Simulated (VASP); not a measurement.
# LiH (Fm-3m) in VASP: elastic constants with PBEsol

Aim: the elastic constants of LiH with PBEsol.

All numbers are computed with VASP 6.6.1; they aren't measurements. Logs are shortened: lines on timing, memory, paths and dates and some standing lists are left out, and cuts for length are marked.

### Step 1. The cell of the first run

The structure is cubic, space group Fm-3m (No. 225). The conventional cell has a = 3.980 Å, b = 3.980 Å, c = 3.980 Å, α = 90.00°, β = 90.00°, γ = 90.00°. Within 2.6 Å of Li (site symmetry m-3m) lie 6 H at 1.99 Å. Within 2.6 Å of H (site symmetry m-3m) lie 6 Li at 1.99 Å.

### Step 2. Elastic constants, PBEsol

Input file INCAR:

```
ALGO = Normal
EDIFF = 1E-8
ENCUT = 750
GGA = PS
GGA_COMPAT = F
IBRION = 6
ISIF = 3
ISMEAR = 0
LASPH = T
LCHARG = T
LREAL = F
LWAVE = F
NELM = 120
NFREE = 2
NSW = 1
POTIM = 0.015
PREC = Accurate
SIGMA = 0.01
```

Input file KPOINTS:

```
k-points
0
Gamma
  10 10 10
```

Input file POSCAR:

```
LiH
1.0
    0.0000000000      1.9900963252      1.9900963252
    1.9900963252      0.0000000000      1.9900963252
    1.9900963252      1.9900963252      0.0000000000
Li H
1 1
Direct
    0.0000000000      0.0000000000      0.0000000000
    0.5000000000      0.5000000000      0.5000000000
```

Potentials or basis: VASP PAW PBE potentials, release 64 (Li_sv, H).

Command:

```
$ cat potpaw_PBE.64/Li_sv/POTCAR potpaw_PBE.64/H/POTCAR > POTCAR
$ mpirun -np 1 vasp_std > vasp.out
```

OUTCAR:

```text
EDIFF = 1E-8
   ENCUT = 750
   GGA = PS
   IBRION = 6
   ISIF = 3
   ISMEAR = 0
   LASPH = T
   LREAL = F
   NELM = 120
   NFREE = 2
   NSW = 1
   POTIM = 0.015
   PREC = Accurate

 ion  position               nearest neighbor table
   1  0.000  0.000  0.000-
   2  0.500  0.500  0.500-

  LATTYP: Found a face centered cubic cell.
 ALAT       =     3.9801926504

  Lattice vectors:

 A1 = (   0.0000000000,   1.9900963252,   1.9900963252)
 A2 = (   1.9900963252,   0.0000000000,   1.9900963252)
 A3 = (   1.9900963252,   1.9900963252,   0.0000000000)

Analysis of symmetry for initial positions (statically):
=====================================================================
 Subroutine PRICEL returns:
 Original cell was already a primitive cell.

 Routine SETGRP: Setting up the symmetry group for a
 face centered cubic supercell.

 Subroutine GETGRP returns: Found 48 space group operations
 (whereof 48 operations were pure point group operations)
 out of a pool of 48 trial point group operations.

The static configuration has the point symmetry O_h .

Analysis of symmetry for dynamics (positions and initial velocities):
=====================================================================
 Subroutine PRICEL returns:
 Original cell was already a primitive cell.

 Routine SETGRP: Setting up the symmetry group for a
 face centered cubic supercell.

 Subroutine GETGRP returns: Found 48 space group operations
 (whereof 48 operations were pure point group operations)
 out of a pool of 48 trial point group operations.

The dynamic configuration has the point symmetry O_h .

 Subroutine INISYM returns: Found 48 space group operations
 (whereof 48 operations are pure point group operations),
 and found     1 'primitive' translations

----------------------------------------------------------------------------------------

                                     Primitive cell

  volume of cell :      15.7635

  direct lattice vectors                    reciprocal lattice vectors
     0.000000000  1.990096325  1.990096325    -0.251244120  0.251244120  0.251244120
     1.990096325  0.000000000  1.990096325     0.251244120 -0.251244120  0.251244120
     1.990096325  1.990096325  0.000000000     0.251244120  0.251244120 -0.251244120

  length of vectors
     2.814421214  2.814421214  2.814421214     0.435167581  0.435167581  0.435167581

  position of ions in fractional coordinates (direct lattice)
     0.000000000  0.000000000  0.000000000
     0.500000000  0.500000000  0.500000000

  ion indices of the primitive-cell ions
   primitive index   ion index
                 1           1
                 2           2

----------------------------------------------------------------------------------------

 KPOINTS: k-points

Automatic generation of k-mesh.
 Grid dimensions read from file:
 generate k-points for:   10   10   10

 Generating k-lattice:

  Cartesian coordinates                     Fractional coordinates (reciprocal lattice)
    -0.025124412  0.025124412  0.025124412     0.100000000  0.000000000  0.000000000
     0.025124412 -0.025124412  0.025124412     0.000000000  0.100000000  0.000000000
[... 104 lines left out ...]
  ext. energy  EPLUGINS =         0.00000000
  ---------------------------------------------------
  free energy    TOTEN  =        -6.12136871 eV

  energy without entropy =       -6.12136871  energy(sigma->0) =       -6.12136871

------------------------ aborting loop because EDIFF is reached ----------------------------------------

  FORCE on cell =-STRESS in cart. coord.  units (eV):
  Direction    XX          YY          ZZ          XY          YZ          ZX
  --------------------------------------------------------------------------------------
  -------------------------------------------------------------------------------------
  Total       -0.0095339     -0.0095339     -0.0095339      0.0000000      0.0000000      0.0000000
  in kB       -0.9690149     -0.9690149     -0.9690149      0.0000000      0.0000000      0.0000000
  external PRESSURE =      -0.9690149 kB  Pullay stress =       0.0000000 kB
[... 89 lines left out ...]
  FREE ENERGIE OF THE ION-ELECTRON SYSTEM (eV)
  ---------------------------------------------------
  free  energy   TOTEN  =        -6.1204432004 eV

  energy  without entropy=       -6.1204432004  energy(sigma->0) =       -6.12044320

[... ionic steps 4 to 14 ...]

--------------------------------------- Ionic step       15  -------------------------------------------

 number of electron       4.0000000 magnetization

------------------------ aborting loop because EDIFF is reached ----------------------------------------
[... 67 lines left out ...]
--------------------------------------- Ionic step       17  -------------------------------------------

 number of electron       4.0000002 magnetization

 Free energy of the ion-electron system (eV)
  ---------------------------------------------------
  ext. energy  EPLUGINS =         0.00000000
  ---------------------------------------------------
  free energy    TOTEN  =        -6.12122694 eV

  energy without entropy =       -6.12122694  energy(sigma->0) =       -6.12122694

 E-fermi :   0.4393     XC(G=0):  -8.6810

 val. band max:        0.2539880908   @ k =   0.5000   0.5000   0.0000
 cond. band min:       2.9854593187   @ k =   0.5000   0.5000   0.0000
 fundamental gap:      2.7314712279
 Fermi energy:         0.4393165406

 k-point     1 :       0.0000    0.0000    0.0000
  band No.  band energies     occupation
      1     -43.4188      2.00000
      2      -5.3772      2.00000
      3      16.6139      0.00000
      4      18.1988      0.00000
      5      18.1988      0.00000
      6      18.2060      0.00000
[... 199 lines left out ...]
 k-point    24 :       0.4000    0.3000    0.0000
  band No.  band energies     occupation
      1     -43.3621      2.00000
      2      -2.1967      2.00000
      3       6.8637      0.00000
      4      10.6184      0.00000
      5      11.9803      0.00000
      6      16.4215      0.00000

 [... further k-points ...]

------------------------ aborting loop because EDIFF is reached ----------------------------------------

  FORCE on cell =-STRESS in cart. coord.  units (eV):
  Direction    XX          YY          ZZ          XY          YZ          ZX
  --------------------------------------------------------------------------------------
  -------------------------------------------------------------------------------------
  Total       -0.0077347     -0.0099242     -0.0099242      0.0000000      0.0000000      0.0000000
  in kB       -0.7861481     -1.0086849     -1.0086849      0.0000000      0.0000000      0.0000000
  external PRESSURE =      -0.9345060 kB  Pullay stress =       0.0000000 kB
[... 17 lines left out ...]
  FREE ENERGIE OF THE ION-ELECTRON SYSTEM (eV)
  ---------------------------------------------------
  free  energy   TOTEN  =        -6.1212269401 eV

  energy  without entropy=       -6.1212269401  energy(sigma->0) =       -6.12122694

 INTERNAL STRAIN TENSORS FROM STRAINED CELLS
 ============================================

 INTERNAL STRAIN TENSOR FOR ION    1 for displacements in x,y,z  (eV/Angst):
          X           Y           Z          XY          YZ          ZX
  --------------------------------------------------------------------------------
  x    -0.00000     0.00000     0.00000    -0.00000    -0.00000    -0.00000
  y     0.00000     0.00000     0.00000     0.00000    -0.00000     0.00000
  z    -0.00000    -0.00000     0.00000    -0.00000     0.00000    -0.00000

 INTERNAL STRAIN TENSORS FROM DISPLACED ATOMS
 ============================================

 INTERNAL STRAIN TENSOR FOR ION    1 for displacements in x,y,z  (eV/Angst):
          X           Y           Z          XY          YZ          ZX
  --------------------------------------------------------------------------------
  x     0.00000     0.00000     0.00000     0.00000     0.00000     0.00000
  y     0.00000     0.00000     0.00000     0.00000     0.00000     0.00000
  z     0.00000     0.00000     0.00000     0.00000     0.00000     0.00000

 INTERNAL STRAIN TENSOR FOR ION    2 for displacements in x,y,z  (eV/Angst):
          X           Y           Z          XY          YZ          ZX
  --------------------------------------------------------------------------------
  x     0.00000     0.00000     0.00000     0.00000     0.00000     0.00000
  y     0.00000     0.00000     0.00000     0.00000     0.00000     0.00000
  z     0.00000     0.00000     0.00000     0.00000     0.00000     0.00000

 Eigenvectors and eigenvalues of the dynamical matrix
 ----------------------------------------------------

   1 f  =   18.779526 THz   117.995245 2PiTHz  626.417576 cm-1    77.665846 meV
             X         Y         Z           dx          dy          dz
      0.000000  0.000000  0.000000     0.000000    0.354205    0.000000
      1.990096  1.990096  1.990096     0.000000   -0.935168    0.000000
[... 21 lines left out ...]
   6 f/i=    0.017517 THz     0.110061 2PiTHz    0.584294 cm-1     0.072443 meV
             X         Y         Z           dx          dy          dz
      0.000000  0.000000  0.000000     0.000000    0.000000    0.935168
      1.990096  1.990096  1.990096     0.000000    0.000000    0.354205

--------------------------------------------------------------------------------------------------------

 ELASTIC MODULI CONTR FROM IONIC RELAXATION (kBar)
 Direction    XX          YY          ZZ          XY          YZ          ZX
 --------------------------------------------------------------------------------
 XX           0.0000      0.0000      0.0000      0.0000      0.0000      0.0000
 YY           0.0000      0.0000      0.0000      0.0000      0.0000      0.0000
 ZZ           0.0000      0.0000      0.0000      0.0000      0.0000      0.0000
 XY           0.0000      0.0000      0.0000      0.0000      0.0000      0.0000
 YZ           0.0000      0.0000      0.0000      0.0000      0.0000      0.0000
 ZX           0.0000      0.0000      0.0000      0.0000      0.0000      0.0000
 --------------------------------------------------------------------------------

 TOTAL ELASTIC MODULI (kBar)
 Direction    XX          YY          ZZ          XY          YZ          ZX
 --------------------------------------------------------------------------------
 XX         924.3039    106.4132    106.4132      0.0000      0.0000      0.0000
 YY         106.4132    924.3039    106.4132     -0.0000      0.0000      0.0000
 ZZ         106.4132    106.4132    924.3039      0.0000     -0.0000     -0.0000
 XY           0.0000     -0.0000      0.0000    489.0909      0.0000      0.0000
 YZ           0.0000      0.0000     -0.0000      0.0000    489.0909      0.0000
 ZX           0.0000      0.0000     -0.0000      0.0000      0.0000    489.0909
 --------------------------------------------------------------------------------
```

It took 8.5 min on 1 thread of Intel Xeon 8259CL, shared host; peak memory 0.22 GiB.

What came out:

* Elastic constants C11, C12, C44: 92, 11, 49 GPa
* Voigt bulk modulus: 38 GPa
* Highest phonon frequency at Γ: 626 cm⁻¹

Phonon frequencies in cm⁻¹ (negative: imaginary):
| q point | frequencies |
| --- | --- |
| (0.000, 0.000, 0.000) | -1 -1 -1 626 626 626 |

Elastic tensor in Voigt notation (GPa, in the Cartesian axes of the cell as first typed):
```
92 11 11  0  0  0
11 92 11  0  0  0
11 11 92  0  0  0
 0  0  0 49  0  0
 0  0  0  0 49  0
 0  0  0  0  0 49
```

Clamped-ion elastic tensor (GPa):
```
92 11 11  0  0  0
11 92 11  0  0  0
11 11 92  0  0  0
 0  0  0 49  0  0
 0  0  0  0 49  0
 0  0  0  0  0 49
```

Caveat: the PAW data sets were made with another functional, which shifts forces and pressure a little.
